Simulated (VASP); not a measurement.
A run of VASP 6.6.1:

Contents of INCAR:

```
SYSTEM = TlPd3
  PREC = Accurate
  ENCUT = 500
  EDIFF = 1E-6
  ISMEAR = -1
  SIGMA = 0.05
  LREAL = .FALSE.
  LASPH = .TRUE.
  NELM = 120
  ALGO = Normal
  ISIF = 2
  LWAVE = .FALSE.
  LCHARG = .TRUE.
  GGA = PS
  LELF = .TRUE.
  LVHAR = .TRUE.
  NBANDS = 30
  GGA_COMPAT = .FALSE.
```

File KPOINTS:

```
Automatic mesh
0
G
  6 6 6
  0 0 0
```

POSCAR

```
TlPd3
1.0
    4.0477249500      0.0000000000      0.0000000000
    0.0000000000      4.0477249500      0.0000000000
    0.0000000000      0.0000000000      4.0653953400
Tl Pd
1 3
Direct
    0.0000000000      0.0000000000      0.0000000000
    0.5000000000      0.5000000000      0.0000000000
    0.5000000000      0.0000000000      0.5000000000
    0.0000000000      0.5000000000      0.5000000000
```

Potentials or basis: VASP PAW PBE potentials, release 64 (Tl_d, Pd).

Run with:

```bash
$ cat potpaw_PBE.64/Tl_d/POTCAR potpaw_PBE.64/Pd/POTCAR > POTCAR
$ mpirun -np 1 vasp_std > vasp.out
```

Hardware: 1 thread of Intel Xeon 8481C, with other jobs on the host.

Task: How long does it take, and how much memory?

Result: It took 46 s on 1 thread of Intel Xeon 8481C, on a shared host, peak memory 0.21 GiB. Counts: scf iterations 12, k points 40.
